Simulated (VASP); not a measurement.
# SiNi2 (Pnma) in VASP: single point with PBE

Aim: the single point of SiNi2 with PBE.

Program: VASP 6.6.1. These are calculated values, not measurements. Logs are shortened: lines on timing, memory, paths and dates and some standing lists are left out, and cuts for length are marked.

## 1. The cell of the first run

It takes space group Pnma (No. 62, orthorhombic). Conventional cell: a = 5.022 Å, b = 3.730 Å, c = 7.077 Å, α = 90.00°, β = 90.00°, γ = 90.00°. Within 3.4 Å of Si (site symmetry m) lie 11 Ni at 2.31 to 3.34 Å and 4 Si at 3.16 to 3.27 Å. Ni (site symmetry m) has 5 Si at 2.35 to 2.58 Å and 8 Ni at 2.57 to 2.72 Å within 3.1 Å. Within 3.1 Å of Ni (site symmetry m) lie 5 Si at 2.31 to 2.76 Å and 8 Ni at 2.57 to 2.72 Å.

## 2. Single point, PBE

POSCAR

```
SiNi2
1.0
    5.0220617242      0.0000000000      0.0000000000
    0.0000000000      3.7299093870      0.0000000000
    0.0000000000      0.0000000000      7.0765535481
Si Ni
4 8
Direct
    0.2867796956      0.7500000000      0.6147108564
    0.7132203044      0.2500000000      0.3852891436
    0.2132203044      0.2500000000      0.1147108564
    0.7867796956      0.7500000000      0.8852891436
    0.9593959786      0.7500000000      0.2038409258
    0.0406040214      0.2500000000      0.7961590742
    0.5406040214      0.2500000000      0.7038409258
    0.4593959786      0.7500000000      0.2961590742
    0.8305791950      0.7500000000      0.5603012869
    0.1694208050      0.2500000000      0.4396987131
    0.6694208050      0.2500000000      0.0603012869
    0.3305791950      0.7500000000      0.9396987131
```

INCAR.step1

```
SYSTEM = SiNi2
  PREC = Accurate
  ENCUT = 520
  EDIFF = 1E-6
  ISMEAR = 0
  SIGMA = 0.1
  LREAL = .FALSE.
  LASPH = .TRUE.
  NELM = 60
  ALGO = Fast
  ISIF = 2
  LWAVE = .FALSE.
  LCHARG = .TRUE.
  LMAXMIX = 4
  GGA = PE
  NBANDS = 60
  KPAR = 4
```

KPOINTS.step1

```
regular mesh
0
G
  8 10 6
  0 0 0
```

INCAR.step2

```
SYSTEM = SiNi2
  PREC = Accurate
  ENCUT = 520
  EDIFF = 1E-6
  ISMEAR = -5
  SIGMA = 0.1
  LREAL = .FALSE.
  LASPH = .TRUE.
  NELM = 60
  ALGO = Fast
  ISIF = 2
  LWAVE = .FALSE.
  LCHARG = .FALSE.
  LMAXMIX = 4
  GGA = PE
  LORBIT = 11
  NBANDS = 60
  NEDOS = 2001
  ICHARG = 11
  KPAR = 4
```

KPOINTS.step2

```
regular mesh
0
G
  12 15 9
  0 0 0
```

Potentials or basis: VASP PAW PBE potentials, release 64 (Si, Ni).

Started as:

```bash
$ cat potpaw_PBE.64/Si/POTCAR potpaw_PBE.64/Ni/POTCAR > POTCAR
$ cp INCAR.step1 INCAR
$ cp KPOINTS.step1 KPOINTS
$ mpirun -np 4 vasp_std > vasp.out
$ cp INCAR.step2 INCAR
$ cp KPOINTS.step2 KPOINTS
$ mpirun -np 4 vasp_std > vasp.out
```

OUTCAR:

```text
SYSTEM = SiNi2
   PREC = Accurate
   ENCUT = 520
   EDIFF = 1E-6
   ISMEAR = -5
   LREAL = .FALSE.
   LASPH = .TRUE.
   NELM = 60
   ISIF = 2
   GGA = PE
   LORBIT = 11
   ICHARG = 11

 ion  position               nearest neighbor table
   1  0.287  0.750  0.615-  12 2.31  10 2.32  10 2.32   9 2.32   7 2.35   7 2.35   8 2.42   6 2.58
                             6 2.58   9 2.76
   2  0.713  0.250  0.385-  11 2.31   9 2.32   9 2.32  10 2.32   8 2.35   8 2.35   7 2.42   5 2.58
                             5 2.58  10 2.76
   3  0.213  0.250  0.115-  10 2.31  12 2.32  12 2.32  11 2.32   5 2.35   5 2.35   6 2.42   8 2.58
                             8 2.58  11 2.76
   4  0.787  0.750  0.885-   9 2.31  11 2.32  11 2.32  12 2.32   6 2.35   6 2.35   5 2.42   7 2.58
                             7 2.58  12 2.76
   5  0.959  0.750  0.204-   3 2.35   3 2.35   4 2.42  11 2.57  11 2.57   2 2.58   2 2.58   8 2.59
                             8 2.59   9 2.60  12 2.64  10 2.72  10 2.72
   6  0.041  0.250  0.796-   4 2.35   4 2.35   3 2.42  12 2.57  12 2.57   1 2.58   1 2.58   7 2.59
                             7 2.59  10 2.60  11 2.64   9 2.72   9 2.72
   7  0.541  0.250  0.704-   1 2.35   1 2.35   2 2.42   9 2.57   9 2.57   4 2.58   4 2.58   6 2.59
                             6 2.59  11 2.60  10 2.64  12 2.72  12 2.72
   8  0.459  0.750  0.296-   2 2.35   2 2.35   1 2.42  10 2.57  10 2.57   3 2.58   3 2.58   5 2.59
                             5 2.59  12 2.60   9 2.64  11 2.72  11 2.72
   9  0.831  0.750  0.560-   4 2.31   2 2.32   2 2.32   1 2.32   7 2.57   7 2.57   5 2.60   8 2.64
                            10 2.66  10 2.66   6 2.72   6 2.72   1 2.76
  10  0.169  0.250  0.440-   3 2.31   1 2.32   1 2.32   2 2.32   8 2.57   8 2.57   6 2.60   7 2.64
                             9 2.66   9 2.66   5 2.72   5 2.72   2 2.76
  11  0.669  0.250  0.060-   2 2.31   4 2.32   4 2.32   3 2.32   5 2.57   5 2.57   7 2.60   6 2.64
                            12 2.66  12 2.66   8 2.72   8 2.72   3 2.76
  12  0.331  0.750  0.940-   1 2.31   3 2.32   3 2.32   4 2.32   6 2.57   6 2.57   8 2.60   5 2.64
                            11 2.66  11 2.66   7 2.72   7 2.72   4 2.76

  LATTYP: Found a simple orthorhombic cell.
 ALAT       =     3.7299093870
 B/A-ratio  =     1.3464299540
 C/A-ratio  =     1.8972454325

  Lattice vectors:

 A1 = (   0.0000000000,  -3.7299093870,   0.0000000000)
 A2 = (   5.0220617242,   0.0000000000,   0.0000000000)
 A3 = (   0.0000000000,   0.0000000000,   7.0765535481)

Analysis of symmetry for initial positions (statically):
=====================================================================
 Subroutine PRICEL returns:
 Original cell was already a primitive cell.

 Routine SETGRP: Setting up the symmetry group for a
 simple orthorhombic supercell.

 Subroutine GETGRP returns: Found  8 space group operations
 (whereof  2 operations were pure point group operations)
 out of a pool of  8 trial point group operations.

The static configuration has the point symmetry S_2 .
 The point group associated with its full space group is D_2h.

Analysis of symmetry for dynamics (positions and initial velocities):
=====================================================================
 Subroutine PRICEL returns:
 Original cell was already a primitive cell.

 Routine SETGRP: Setting up the symmetry group for a
 simple orthorhombic supercell.

 Subroutine GETGRP returns: Found  8 space group operations
 (whereof  2 operations were pure point group operations)
 out of a pool of  8 trial point group operations.

The dynamic configuration has the point symmetry S_2 .
 The point group associated with its full space group is D_2h.

 Subroutine INISYM returns: Found  8 space group operations
 (whereof  2 operations are pure point group operations),
 and found     1 'primitive' translations

----------------------------------------------------------------------------------------

                                     Primitive cell

  volume of cell :     132.5568

  direct lattice vectors                    reciprocal lattice vectors
     5.022061724  0.000000000  0.000000000     0.199121408  0.000000000  0.000000000
     0.000000000  3.729909387  0.000000000     0.000000000  0.268103028  0.000000000
     0.000000000  0.000000000  7.076553548     0.000000000  0.000000000  0.141311727

  length of vectors
     5.022061724  3.729909387  7.076553548     0.199121408  0.268103028  0.141311727

  position of ions in fractional coordinates (direct lattice)
[... 59 lines left out ...]
  0.083333  0.000000  0.000000      2.000000
  0.166667  0.000000  0.000000      2.000000
  0.250000  0.000000  0.000000      2.000000
  0.333333  0.000000  0.000000      2.000000
  0.416667  0.000000  0.000000      2.000000
[... 16 lines left out ...]
  0.083333  0.200000  0.000000      4.000000
  0.166667  0.200000  0.000000      4.000000
 [... further k-points ...]
   k-points           NKPTS =    280   k-points in BZ     NKDIM =    280   number of bands    NBANDS=     60
   number of dos      NEDOS =   2001   number of ions     NIONS =     12
   total plane-waves  NPLWV =  60480
   dimension x,y,z NGX =    40 NGY =   28 NGZ =   54
   dimension x,y,z NGXF=    80 NGYF=   56 NGZF=  108
   ions per type =               4   8
   NGX,Y,Z   is equivalent  to a cutoff of  13.24, 12.48, 12.69 a.u.
   NGXF,Y,Z  is equivalent  to a cutoff of  26.48, 24.96, 25.37 a.u.
 SYSTEM =  SiNi2
   PREC   = accura    normal or accurate (medium, high low for compatibility)
   ISTART =      0    job   : 0-new  1-cont  2-samecut
   ICHARG =     11    charge: 1-file 2-atom 10-const
   ISPIN  =      1    spin polarized calculation?
   LNONCOLLINEAR =      F non collinear calculations
   LSORBIT =      F    spin-orbit coupling
   LASPH  =      T    aspherical Exc in radial PAW
   ENCUT  =  520.0 eV  38.22 Ry    6.18 a.u.   9.34  6.94 13.16*2*pi/ulx,y,z
   NELM   =     60;   NELMIN=  2; NELMDL=  0     # of ELM steps
   EDIFF  = 0.1E-05   stopping-criterion for ELM
   LREAL  =      F    real-space projection
   EDIFFG = 0.1E-04   stopping-criterion for IOM
   NSW    =      0    number of steps for IOM
   IBRION =     -1    ionic relax: 0-MD 1-quasi-New 2-CG
   NFREE  =      0    steps in history (QN), initial steepest desc. (CG)
   ISIF   =      2    stress and relaxation
   ISYM   =      2    0-nonsym 1-usesym 2-fastsym
   POTIM  = 0.5000    time-step for ionic-motion
   TEBEG  =    0.0;   TEEND  =   0.0 temperature during run
   PSTRESS=    0.0 pullay stress
   NELECT =      96.0000    total number of electrons
   NUPDOWN=      -1.0000    fix difference up-down
   EMIN   =  10.00;   EMAX   =-10.00  energy-range for DOS
   EFERMI =   0.00;   METHOD = LEGACY
   ISMEAR =    -5;   SIGMA  =   0.10  broadening in eV -4-tet -1-fermi 0-gaus
   EFERMI_NEDOS =   21; number of points for ismear=-14 and -15
   IALGO  =     68    algorithm
   IMIX   =      4    mixing-type and parameters
     AMIX     =   0.40;   BMIX     =  1.00
     AMIX_MAG =   1.60;   BMIX_MAG =  1.00
  volume/ion in A,a.u.               =      11.05        74.54
  Fermi-wavevector in a.u.,A,eV,Ry     =   1.470160  2.778199 29.407221  2.161370
  Thomas-Fermi vector in A             =   2.585450
   LORBIT       =     11    0 simple, 1 ext, 2 COOP (PROOUT), +10 PAW based schemes
   GGA     = PE    functional components
   LHFCALC =     F    Hartree Fock is set to
   AEXX    =    0.0000 exact exchange contribution
   IVDW    =     0    specifies the selected vdW correction
   LEPSILON=     F    determine dielectric tensor
   LRPA    =     F    only Hartree local field effects (RPA)
 non-spin polarized calculation
 RMM-DIIS sequential band-by-band and
 Fermi weights with tetrahedron method with Bloechl corrections
  energy-cutoff  :      520.00
  volume of cell :      132.56
 maximum number of plane-waves:      3596
 NGX is ok and might be reduce to    40

 number of electron      95.9999960 magnetization

 Free energy of the ion-electron system (eV)
  ---------------------------------------------------
  ext. energy  EPLUGINS =         0.00000000
  ---------------------------------------------------
  free energy    TOTEN  =       -72.09361956 eV

  energy without entropy =      -72.09361956  energy(sigma->0) =      -72.09361956

 E-fermi :  10.9695     XC(G=0): -12.8647

 val. band max:       11.0138088481   @ k =   0.0000   0.2000   0.0000
 cond. band min:      10.9290255553   @ k =   0.0833   0.2000   0.3333
 fundamental gap:     -0.0847832928
 Fermi energy:        10.9694825873

 k-point     1 :       0.0000    0.0000    0.0000
  band No.  band energies     occupation
      1      -1.5896      2.00000
      2       0.9682      2.00000
      3       1.0152      2.00000
      4       2.8004      2.00000
      5       4.4026      2.00000
      6       4.8798      2.00000
[... 1501 lines left out ...]
     59      15.8948      0.00000
     60      16.7975      0.00000

 [... further k-points ...]
[... 5 lines left out ...]
  --------------------------------------------------------------------------------------
  -------------------------------------------------------------------------------------
  Total        0.1340978      0.1855883      0.0188995      0.0000000      0.0000000      0.0000000
  in kB        1.6208030      2.2431533      0.2284331      0.0000000      0.0000000      0.0000000
  external PRESSURE =       1.3641298 kB  Pullay stress =       0.0000000 kB

 VOLUME and BASIS-vectors are now :
 -----------------------------------------------------------------------------
  energy-cutoff  :      520.00
  volume of cell :      132.56
      direct lattice vectors                 reciprocal lattice vectors
     5.022061724  0.000000000  0.000000000     0.199121408  0.000000000  0.000000000
     0.000000000  3.729909387  0.000000000     0.000000000  0.268103028  0.000000000
     0.000000000  0.000000000  7.076553548     0.000000000  0.000000000  0.141311727

 POSITION                                       TOTAL-FORCE (eV/Angst)
 -----------------------------------------------------------------------------------
      1.44023      2.79743      4.35003        -0.001274      0.000000     -0.004997
      3.58184      0.93248      2.72652         0.001274      0.000000      0.004997
      1.07081      0.93248      0.81176         0.001274     -0.000000     -0.004997
      3.95126      2.79743      6.26480        -0.001274      0.000000      0.004997
      4.81815      2.79743      1.44249        -0.012897     -0.000000      0.011623
      0.20392      0.93248      5.63406         0.012897      0.000000     -0.011623
      2.71495      0.93248      4.98077         0.012897      0.000000      0.011623
      2.30711      2.79743      2.09579        -0.012897     -0.000000     -0.011623
      4.17122      2.79743      3.96500        -0.007190     -0.000000     -0.004101
      0.85084      0.93248      3.11155         0.007190      0.000000      0.004101
      3.36187      0.93248      0.42673         0.007190      0.000000     -0.004101
      1.66019      2.79743      6.64983        -0.007190      0.000000      0.004101
 -----------------------------------------------------------------------------------
    total drift:                               -0.000000      0.000000     -0.000000

  FREE ENERGIE OF THE ION-ELECTRON SYSTEM (eV)
  ---------------------------------------------------
  free  energy   TOTEN  =       -72.0936195552 eV

  energy  without entropy=      -72.0936195552  energy(sigma->0) =      -72.09361956

 total charge

# of ion       s       p       d       tot
------------------------------------------
    1        0.730   0.885   0.000   1.615
    2        0.730   0.885   0.000   1.615
    3        0.730   0.885   0.000   1.615
    4        0.730   0.885   0.000   1.615
    5        0.439   0.539   8.457   9.435
    6        0.439   0.539   8.457   9.435
    7        0.439   0.539   8.457   9.435
    8        0.439   0.539   8.457   9.435
    9        0.475   0.586   8.473   9.534
   10        0.475   0.586   8.473   9.534
   11        0.475   0.586   8.473   9.534
   12        0.475   0.586   8.473   9.534
--------------------------------------------------
tot          6.576   8.039  67.719  82.335
```

It took 15 min on 4 MPI ranks of Oxide Virtual Turin-like, shared host; peak memory 1.4 GiB.

Results:

- Valence electrons inside the program's atomic spheres: Si 1.61; Ni 9.44, 9.53 (each value once)

Levels at points of the mesh, in eV from the Fermi level:
```tsv
k point	band 46	band 47	band 48	band 49	band 50	band 51
(0.00, 0.00, 0.00)	-0.93	-0.61	-0.23	0.65	0.86	1.88
(0.50, 0.00, 0.00)	-0.94	1.21	1.21	1.88	1.88	2.63
```

Spin polarisation is off, so any magnetic state and its effect on volume and gap are missing.
